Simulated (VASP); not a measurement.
Set up this calculation in VASP 6.6.1, as the native input.

- Task: single point
- Functional: r2SCAN
- Potentials or basis: VASP PAW PBE potentials, release 64 (Co, Al)
- Cutoff: 520 eV
- k mesh: 15 × 15 × 15
- Occupations: fermi-dirac, width 0.08 eV
- Spin: no spin polarisation
- Dipole correction: no
- Further INCAR settings: ALGO = Normal; EDIFF = 1e-06; NBANDS = 13

The system is AlCo (rocksalt type).

```
Co Al
1.0
     0.00000    2.04084    2.04084
     2.04084    0.00000    2.04084
     2.04084    2.04084    0.00000
Co Al
1 1
Cartesian
  0.0000 0.0000 0.0000
  2.0408 2.0408 2.0408
```

The input as run:

POSCAR

```
AlCo
1.0
    0.0000000000      2.0408430472      2.0408430472
    2.0408430472      0.0000000000      2.0408430472
    2.0408430472      2.0408430472      0.0000000000
Co Al
1 1
Direct
    0.0000000000      0.0000000000      0.0000000000
    0.5000000000      0.5000000000      0.5000000000
```

INCAR.step1

```
SYSTEM = AlCo
  PREC = Accurate
  ENCUT = 520
  ISMEAR = -1
  SIGMA = 0.08
  LREAL = .FALSE.
  LASPH = .TRUE.
  NELM = 100
  NBANDS = 13
  GGA = PE
  ALGO = Normal
  EDIFF = 1E-4
  LWAVE = .TRUE.
  LCHARG = .FALSE.
```

INCAR.step2

```
SYSTEM = AlCo
  PREC = Accurate
  ENCUT = 520
  EDIFF = 1E-6
  ISMEAR = -1
  SIGMA = 0.08
  LREAL = .FALSE.
  LASPH = .TRUE.
  NELM = 100
  ALGO = Normal
  ISIF = 2
  LWAVE = .FALSE.
  LCHARG = .FALSE.
  METAGGA = R2SCAN
  LMIXTAU = .TRUE.
  NBANDS = 13
  ISTART = 1
```

KPOINTS

```
Automatic mesh
0
G
  15 15 15
  0 0 0
```

Potentials or basis: VASP PAW PBE potentials, release 64 (Co, Al).

Command:

```bash
$ cat potpaw_PBE.64/Co/POTCAR potpaw_PBE.64/Al/POTCAR > POTCAR
$ cp INCAR.step1 INCAR
$ mpirun -np 1 vasp_std > vasp.out
$ cp INCAR.step2 INCAR
$ mpirun -np 1 vasp_std > vasp.out
```

It gave:

* Pressure: 146.4 GPa
* Band gap on the k mesh: zero (bands 6 and 7 overlap by 0.15 eV)

Caveat: the cell stands under pressure; the PAW data sets were made with another functional, which shifts forces and pressure a little; the run has no spin polarisation.

Wall time 2.1 min on 1 thread of Intel Xeon 8259CL (shared host), peak memory 0.16 GiB.
